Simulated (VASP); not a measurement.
# NaI (P6_3mc) in VASP: notebook

The runs below take NaI through single point, with PBE.

Everything below comes from runs of VASP 6.6.1. Logs are shortened: lines on timing, memory, paths and dates and some standing lists are left out, and cuts for length are marked.

**1. The cell of the first run**

The typed cell holds 4 atoms: a = 5.146 Å, b = 5.146 Å, c = 6.621 Å, α = 90.00°, β = 90.00°, γ = 120.00°.

**2. Single point, PBE (epitaxial xy strain -5.0%)**

INCAR reads:

```
SYSTEM = NaI
  PREC = Accurate
  ENCUT = 520
  EDIFF = 1E-6
  ISMEAR = -1
  SIGMA = 0.02
  LREAL = .FALSE.
  LASPH = .TRUE.
  NELM = 60
  ALGO = Normal
  ISIF = 2
  LWAVE = .FALSE.
  LCHARG = .FALSE.
  GGA = PE
  NBANDS = 22
```

KPOINTS reads:

```
Automatic mesh
0
G
  6 6 4
  0 0 0
```

POSCAR reads:

```
NaI
1.0
    5.1456666613      0.0000000000      0.0000000000
   -2.5728333307      4.4562780481      0.0000000000
    0.0000000000      0.0000000000      6.6206282234
Na I
2 2
Direct
    0.3333333333      0.6666666667     -0.0625515885
    0.6666666667      0.3333333333      0.4374484115
    0.3333333333      0.6666666667      0.4375515885
    0.6666666667      0.3333333333      0.9375515885
```

Potentials or basis: VASP PAW PBE potentials, release 64 (Na_pv, I).

Started as:

```sh
$ cat potpaw_PBE.64/Na_pv/POTCAR potpaw_PBE.64/I/POTCAR > POTCAR
$ mpirun -np 1 vasp_std > vasp.out
```

OUTCAR:

```text
SYSTEM = NaI
   PREC = Accurate
   ENCUT = 520
   EDIFF = 1E-6
   ISMEAR = -1
   LREAL = .FALSE.
   LASPH = .TRUE.
   NELM = 60
   ISIF = 2
   GGA = PE

 ion  position               nearest neighbor table
   1  0.333  0.667  0.937-   4 2.97   4 2.97   4 2.97
   2  0.667  0.333  0.437-   3 2.97   3 2.97   3 2.97
   3  0.333  0.667  0.438-   2 2.97   2 2.97   2 2.97
   4  0.667  0.333  0.938-   1 2.97   1 2.97   1 2.97

  LATTYP: Found a hexagonal cell.
 ALAT       =     5.1456666613
 C/A-ratio  =     1.2866414906

  Lattice vectors:

 A1 = (   5.1456666613,   0.0000000000,   0.0000000000)
 A2 = (  -2.5728333307,   4.4562780481,   0.0000000000)
 A3 = (   0.0000000000,   0.0000000000,   6.6206282234)

Analysis of symmetry for initial positions (statically):
=====================================================================
 Subroutine PRICEL returns:
 Original cell was already a primitive cell.

 Routine SETGRP: Setting up the symmetry group for a
 hexagonal supercell.

 Subroutine GETGRP returns: Found 12 space group operations
 (whereof  6 operations were pure point group operations)
 out of a pool of 24 trial point group operations.

The static configuration has the point symmetry C_3v.
 The point group associated with its full space group is C_6v.

Analysis of symmetry for dynamics (positions and initial velocities):
=====================================================================
 Subroutine PRICEL returns:
 Original cell was already a primitive cell.

 Routine SETGRP: Setting up the symmetry group for a
 hexagonal supercell.

 Subroutine GETGRP returns: Found 12 space group operations
 (whereof  6 operations were pure point group operations)
 out of a pool of 24 trial point group operations.

The dynamic configuration has the point symmetry C_3v.
 The point group associated with its full space group is C_6v.

 Subroutine INISYM returns: Found 12 space group operations
 (whereof  6 operations are pure point group operations),
 and found     1 'primitive' translations

----------------------------------------------------------------------------------------

                                     Primitive cell

  volume of cell :     151.8145

  direct lattice vectors                    reciprocal lattice vectors
     5.145666661  0.000000000  0.000000000     0.194338278  0.112201257  0.000000000
    -2.572833331  4.456278048  0.000000000     0.000000000  0.224402515  0.000000000
     0.000000000  0.000000000  6.620628223     0.000000000  0.000000000  0.151043068

  length of vectors
     5.145666661  5.145666661  6.620628223     0.224402515  0.224402515  0.151043068

  position of ions in fractional coordinates (direct lattice)
     0.333333333  0.666666667  0.937448412
     0.666666667  0.333333333  0.437448412
     0.333333333  0.666666667  0.437551588
     0.666666667  0.333333333  0.937551588

  ion indices of the primitive-cell ions
   primitive index   ion index
                 1           1
                 2           2
                 3           3
                 4           4

----------------------------------------------------------------------------------------

 KPOINTS: Automatic mesh

Automatic generation of k-mesh.
 Grid dimensions read from file:
 generate k-points for:    6    6    4

 Generating k-lattice:

  Cartesian coordinates                     Fractional coordinates (reciprocal lattice)
     0.032389713  0.018700210  0.000000000     0.166666667  0.000000000  0.000000000
     0.000000000  0.037400419  0.000000000     0.000000000  0.166666667  0.000000000
     0.000000000  0.000000000  0.037760767     0.000000000  0.000000000  0.250000000

  Length of vectors
     0.037400419  0.037400419  0.037760767

  Shift w.r.t. Gamma in fractional coordinates (k-lattice)
     0.000000000  0.000000000  0.000000000

 Subroutine IBZKPT returns following result:
 ===========================================

 Found     21 irreducible k-points:

 Following reciprocal coordinates:
            Coordinates               Weight
  0.000000  0.000000  0.000000      1.000000
  0.166667 -0.000000  0.000000      6.000000
  0.333333 -0.000000  0.000000      6.000000
  0.500000 -0.000000  0.000000      3.000000
  0.166667  0.166667  0.000000      6.000000
  0.333333  0.166667  0.000000     12.000000
[... 13 lines left out ...]
  0.333333  0.166667  0.500000     12.000000
  0.333333  0.333333  0.500000      2.000000
   k-points           NKPTS =     21   k-points in BZ     NKDIM =     21   number of bands    NBANDS=     22
   number of dos      NEDOS =    301   number of ions     NIONS =      4
   total plane-waves  NPLWV =  80000
   dimension x,y,z NGX =    40 NGY =   40 NGZ =   50
   dimension x,y,z NGXF=    80 NGYF=   80 NGZF=  100
   ions per type =               2   2
   NGX,Y,Z   is equivalent  to a cutoff of  12.92, 12.92, 12.56 a.u.
   NGXF,Y,Z  is equivalent  to a cutoff of  25.85, 25.85, 25.11 a.u.
 SYSTEM =  NaI
   PREC   = accura    normal or accurate (medium, high low for compatibility)
   ISTART =      0    job   : 0-new  1-cont  2-samecut
   ICHARG =      2    charge: 1-file 2-atom 10-const
   ISPIN  =      1    spin polarized calculation?
   LNONCOLLINEAR =      F non collinear calculations
   LSORBIT =      F    spin-orbit coupling
   LASPH  =      T    aspherical Exc in radial PAW
   ENCUT  =  520.0 eV  38.22 Ry    6.18 a.u.   9.57  9.57 12.31*2*pi/ulx,y,z
   NELM   =     60;   NELMIN=  2; NELMDL= -5     # of ELM steps
   EDIFF  = 0.1E-05   stopping-criterion for ELM
   LREAL  =      F    real-space projection
   EDIFFG = 0.1E-04   stopping-criterion for IOM
   NSW    =      0    number of steps for IOM
   IBRION =     -1    ionic relax: 0-MD 1-quasi-New 2-CG
   NFREE  =      0    steps in history (QN), initial steepest desc. (CG)
   ISIF   =      2    stress and relaxation
   ISYM   =      2    0-nonsym 1-usesym 2-fastsym
   POTIM  = 0.5000    time-step for ionic-motion
   TEBEG  =    0.0;   TEEND  =   0.0 temperature during run
   PSTRESS=    0.0 pullay stress
   NELECT =      28.0000    total number of electrons
   NUPDOWN=      -1.0000    fix difference up-down
   EMIN   =  10.00;   EMAX   =-10.00  energy-range for DOS
   EFERMI =   0.00;   METHOD = LEGACY
   ISMEAR =    -1;   SIGMA  =   0.02  broadening in eV -4-tet -1-fermi 0-gaus
   EFERMI_NEDOS =   21; number of points for ismear=-14 and -15
   IALGO  =     38    algorithm
   IMIX   =      4    mixing-type and parameters
     AMIX     =   0.40;   BMIX     =  1.00
     AMIX_MAG =   1.60;   BMIX_MAG =  1.00
  volume/ion in A,a.u.               =      37.95       256.12
  Fermi-wavevector in a.u.,A,eV,Ry     =   0.931872  1.760984 11.815112  0.868386
  Thomas-Fermi vector in A             =   2.058411
   LORBIT       =      0    0 simple, 1 ext, 2 COOP (PROOUT), +10 PAW based schemes
   GGA     = PE    functional components
   LHFCALC =     F    Hartree Fock is set to
   AEXX    =    0.0000 exact exchange contribution
   IVDW    =     0    specifies the selected vdW correction
   LEPSILON=     F    determine dielectric tensor
   LRPA    =     F    only Hartree local field effects (RPA)
 non-spin polarized calculation
  energy-cutoff  :      520.00
  volume of cell :      151.81
 maximum number of plane-waves:      4165
 NGX is ok and might be reduce to    40

 number of electron      28.0000005 magnetization

 Free energy of the ion-electron system (eV)
  ---------------------------------------------------
  ext. energy  EPLUGINS =         0.00000000
  ---------------------------------------------------
  free energy    TOTEN  =       -10.54436895 eV

  energy without entropy =      -10.54436895  energy(sigma->0) =      -10.54436895

 E-fermi :   0.6656     XC(G=0):  -7.0696

 val. band max:        0.2068279755   @ k =   0.0000   0.0000   0.0000
 cond. band min:       3.8153336220   @ k =   0.0000   0.0000   0.0000
 fundamental gap:      3.6085056465
 Fermi energy:         0.6655690585

 k-point     1 :       0.0000    0.0000    0.0000
  band No.  band energies     occupation
      1     -22.2323      2.00000
      2     -22.2323      2.00000
      3     -22.2321      2.00000
      4     -22.2306      2.00000
      5     -22.2306      2.00000
      6     -22.2271      2.00000
[... 14 lines left out ...]
     21       8.1503      0.00000
     22       8.1503      0.00000

 k-point     2 :       0.1667   -0.0000    0.0000
  band No.  band energies     occupation
      1     -22.2329      2.00000
      2     -22.2325      2.00000
      3     -22.2318      2.00000
      4     -22.2313      2.00000
      5     -22.2307      2.00000
      6     -22.2273      2.00000
[... 14 lines left out ...]
     21       7.8247      0.00000
     22       8.5324      0.00000

 k-point     3 :       0.3333   -0.0000    0.0000
  band No.  band energies     occupation
      1     -22.2340      2.00000
      2     -22.2328      2.00000
      3     -22.2328      2.00000
      4     -22.2310      2.00000
      5     -22.2308      2.00000
      6     -22.2280      2.00000
[... 14 lines left out ...]
     21       8.5220      0.00000
     22       9.0401      0.00000

 k-point     4 :       0.5000   -0.0000    0.0000
  band No.  band energies     occupation
      1     -22.2346      2.00000
      2     -22.2336      2.00000
      3     -22.2330      2.00000
      4     -22.2309      2.00000
      5     -22.2303      2.00000
      6     -22.2286      2.00000
[... 14 lines left out ...]
     21       9.2667      0.00000
     22       9.8962      0.00000

 k-point     5 :       0.1667    0.1667    0.0000
  band No.  band energies     occupation
      1     -22.2336      2.00000
      2     -22.2329      2.00000
      3     -22.2323      2.00000
      4     -22.2312      2.00000
      5     -22.2308      2.00000
      6     -22.2278      2.00000
[... 342 lines left out ...]
 k-point    19 :       0.1667    0.1667    0.5000
  band No.  band energies     occupation
      1     -22.2340      2.00000
      2     -22.2340      2.00000
      3     -22.2318      2.00000
      4     -22.2318      2.00000
      5     -22.2287      2.00000
      6     -22.2287      2.00000
[... 14 lines left out ...]
     21       8.1279      0.00000
     22       8.1279      0.00000

 k-point    20 :       0.3333    0.1667    0.5000
  band No.  band energies     occupation
      1     -22.2351      2.00000
      2     -22.2351      2.00000
      3     -22.2321      2.00000
      4     -22.2321      2.00000
      5     -22.2284      2.00000
      6     -22.2284      2.00000
[... 14 lines left out ...]
     21       8.6126      0.00000
     22       8.6126      0.00000

 k-point    21 :       0.3333    0.3333    0.5000
  band No.  band energies     occupation
      1     -22.2354      2.00000
      2     -22.2354      2.00000
      3     -22.2324      2.00000
      4     -22.2324      2.00000
      5     -22.2283      2.00000
      6     -22.2283      2.00000
[... 14 lines left out ...]
     21       8.7815      0.00000
     22       8.7816      0.00000

------------------------ aborting loop because EDIFF is reached ----------------------------------------

  FORCE on cell =-STRESS in cart. coord.  units (eV):
  Direction    XX          YY          ZZ          XY          YZ          ZX
  --------------------------------------------------------------------------------------
  -------------------------------------------------------------------------------------
  Total        2.3109702      2.3109702      0.5035160     -0.0000000      0.0000000      0.0000000
  in kB       24.3888770     24.3888770      5.3138677     -0.0000000      0.0000000      0.0000000
  external PRESSURE =      18.0305405 kB  Pullay stress =       0.0000000 kB

 VOLUME and BASIS-vectors are now :
 -----------------------------------------------------------------------------
  energy-cutoff  :      520.00
  volume of cell :      151.81
      direct lattice vectors                 reciprocal lattice vectors
     5.145666661  0.000000000  0.000000000     0.194338278  0.112201257  0.000000000
    -2.572833331  4.456278048  0.000000000     0.000000000  0.224402515  0.000000000
     0.000000000  0.000000000  6.620628223     0.000000000  0.000000000  0.151043068

 POSITION                                       TOTAL-FORCE (eV/Angst)
 -----------------------------------------------------------------------------------
     -0.00000      2.97085      6.20650         0.000000     -0.000000      0.000216
      2.57283      1.48543      2.89618        -0.000000      0.000000      0.000216
     -0.00000      2.97085      2.89687        -0.000000     -0.000000     -0.000216
      2.57283      1.48543      6.20718         0.000000     -0.000000     -0.000216
 -----------------------------------------------------------------------------------
    total drift:                               -0.000000      0.000000      0.000128

  FREE ENERGIE OF THE ION-ELECTRON SYSTEM (eV)
  ---------------------------------------------------
  free  energy   TOTEN  =       -10.5443689506 eV

  energy  without entropy=      -10.5443689506  energy(sigma->0) =      -10.54436895
```

Wall time 1.9 min (1 thread of Intel Xeon 8259CL, shared host); peak memory 0.28 GiB.

Results:

| Property | Result |
| --- | --- |
| Free energy | -10.5444 eV |
| Pressure | 1.8 GPa |
| Band gap on the k mesh | 3.61 eV |

Levels at points of the mesh, in eV from the valence-band top:
```
           k point  band 11  band 12  band 13  band 14  band 15  band 16  band 17  band 18
(0.00, 0.00, 0.00)    -1.02    -0.53    -0.53     0.00     3.61     4.76     6.91     6.91
(0.50, 0.00, 0.00)    -1.31    -1.31    -0.73    -0.50     5.00     5.54     6.27     6.90
(0.00, 0.00, 0.50)    -0.78    -0.78    -0.78    -0.78     5.08     5.08     6.82     6.82
(0.50, 0.00, 0.50)    -0.95    -0.95    -0.46    -0.46     5.25     5.25     6.80     6.80
```

Caveat: the cell differs from its parent crystal (epitaxial xy strain -5.0%); the structure was generated, so it needn't be the stable form of NaI; spin-orbit coupling is left out, which moves the levels of the heavy elements.

**3. Single point, PBE (strain -2.5%)**

INCAR reads:

```
PREC = Accurate
ENCUT = 520
EDIFF = 1E-6
ISMEAR = -1
SIGMA = 0.02
LREAL = False
LASPH = True
NELM = 80
ALGO = Normal
ISIF = 2
LWAVE = False
LCHARG = False
GGA = PE
NBANDS = 22
```

KPOINTS reads:

```
Automatic mesh
0
Gamma
  6 6 4
```

POSCAR reads:

```
NaI
1.0
    5.2810789418      0.0000000000      0.0000000000
   -2.6405394709      4.5735485230      0.0000000000
    0.0000000000      0.0000000000      6.2976707491
Na I
2 2
Direct
    0.3333333333      0.6666666667     -0.0625515885
    0.6666666667      0.3333333333      0.4374484115
    0.3333333333      0.6666666667      0.4375515885
    0.6666666667      0.3333333333      0.9375515885
```

Potentials or basis: VASP PAW PBE potentials, release 64 (Na_pv, I).

Started as:

```sh
$ cat potpaw_PBE.64/Na_pv/POTCAR potpaw_PBE.64/I/POTCAR > POTCAR
$ mpirun -np 1 vasp_std > vasp.out
```

Wall time 1.8 min (1 thread of Intel Xeon 8259CL, shared host); peak memory 0.27 GiB.

The run converged. Its results:

* Free energy: -10.5902 eV
* Pressure: 1.6 GPa
* Band gap on the k mesh: 3.68 eV

Stress tensor (GPa, compression positive):
```
1.59 0.00 0.00
0.00 1.59 0.00
0.00 0.00 1.77
```

Levels at points of the mesh, in eV from the valence-band top:
| k point | band 10 | band 11 | band 12 | band 13 | band 14 | band 15 | band 16 | band 17 | band 18 | band 19 |
| --- | --- | --- | --- | --- | --- | --- | --- | --- | --- | --- |
| (0.00, 0.00, 0.00) | -1.05 | -1.05 | -0.43 | -0.43 | 0.00 | 3.68 | 4.76 | 6.84 | 6.84 | 7.73 |
| (0.50, 0.00, 0.00) | -1.34 | -1.33 | -1.10 | -0.73 | -0.34 | 4.99 | 5.66 | 6.51 | 6.88 | 7.12 |
| (0.00, 0.00, 0.50) | -1.24 | -0.75 | -0.75 | -0.75 | -0.75 | 5.25 | 5.25 | 6.68 | 6.68 | 6.68 |
| (0.50, 0.00, 0.50) | -2.04 | -0.90 | -0.90 | -0.34 | -0.34 | 5.38 | 5.38 | 7.17 | 7.17 | 8.31 |

Caveat: the cell differs from its parent crystal (strain -2.5%); the structure was generated, so it needn't be the stable form of NaI; spin-orbit coupling is left out, which moves the levels of the heavy elements.

**4. Single point, PBE**

This run uses another cell than the first one, of 41.03 Å³/atom.

INCAR reads:

```
SYSTEM = NaI
PREC     = Accurate       ! precision mode
ENCUT    = 520            ! plane-wave cutoff, eV
EDIFF    = 1E-6           ! SCF threshold, eV
ISMEAR   = -1             ! smearing method
SIGMA    = 0.02           ! smearing width, eV
LREAL    = .FALSE.        ! projectors in reciprocal space
LASPH    = .TRUE.         ! aspherical terms in the spheres
NELM     = 100            ! most SCF steps
ALGO     = Normal         ! electronic algorithm
ISIF     = 2              ! what is computed and relaxed
LWAVE    = .FALSE.        ! write WAVECAR
LCHARG   = .TRUE.         ! write CHGCAR
GGA      = PE             ! functional
LELF     = .TRUE.         ! ELF
LVHAR    = .TRUE.       
NBANDS   = 22             ! bands
```

KPOINTS reads:

```
regular mesh
0
G
  6 6 4
  0 0 0
```

POSCAR reads:

```
NaI
1.0
    5.4164912224      0.0000000000      0.0000000000
   -2.7082456112      4.6908189980      0.0000000000
    0.0000000000      0.0000000000      6.4591494862
Na I
2 2
Direct
    0.3333333333      0.6666666667     -0.0625515885
    0.6666666667      0.3333333333      0.4374484115
    0.3333333333      0.6666666667      0.4375515885
    0.6666666667      0.3333333333      0.9375515885
```

Started as:

```sh
$ cat potpaw_PBE.64/Na_pv/POTCAR potpaw_PBE.64/I/POTCAR > POTCAR
$ mpirun -np 1 vasp_std > vasp.out
```

Wall time 1.9 min (1 thread of Intel Xeon 8259CL, shared host); peak memory 0.28 GiB.

Results (log left out):

- Free energy: -10.6644 eV
- Pressure: 0.4 GPa
- Band gap on the k mesh: 3.56 eV

Levels at points of the mesh, in eV from the valence-band top:
| k point | band 10 | band 11 | band 12 | band 13 | band 14 | band 15 | band 16 | band 17 | band 18 | band 19 |
| --- | --- | --- | --- | --- | --- | --- | --- | --- | --- | --- |
| (0.00, 0.00, 0.00) | -0.92 | -0.92 | -0.37 | -0.37 | 0.00 | 3.56 | 4.71 | 6.82 | 6.82 | 7.75 |
| (0.50, 0.00, 0.00) | -1.17 | -1.17 | -0.97 | -0.63 | -0.30 | 5.03 | 5.45 | 6.53 | 6.85 | 6.93 |
| (0.00, 0.00, 0.50) | -1.09 | -0.65 | -0.65 | -0.65 | -0.65 | 5.10 | 5.10 | 6.68 | 6.68 | 6.68 |
| (0.50, 0.00, 0.50) | -1.80 | -0.78 | -0.78 | -0.29 | -0.29 | 5.36 | 5.36 | 7.06 | 7.06 | 8.08 |

Caveat: the structure was generated, so it needn't be the stable form of NaI; spin-orbit coupling is left out, which moves the levels of the heavy elements. A k mesh can miss the band edges.

**5. The runs side by side**

| cell | gap on the mesh (eV) | pressure (GPa) |
| --- | --- | --- |
| a = 5.146, b = 5.146, c = 6.621 Å, angles 90.0, 90.0, 120.0°, 4 atoms | 3.61 | 1.8 |
| a = 5.281, b = 5.281, c = 6.298 Å, angles 90.0, 90.0, 120.0°, 4 atoms | 3.68 | 1.6 |
| a = 5.416, b = 5.416, c = 6.459 Å, angles 90.0, 90.0, 120.0°, 4 atoms | 3.56 | 0.4 |

Alike in all rows: task single point; level PBE; potentials or basis VASP PAW PBE potentials, release 64 (Na_pv, I); no spin polarisation; k mesh 6 × 6 × 4; cutoff (eV) 520; smearing fermi-dirac 0.02 eV.

Caveats: the structure was generated, so it needn't be the stable form of NaI; spin-orbit coupling is left out, which moves the levels of the heavy elements.

Absolute energies hang on the potentials; compare differences alone.
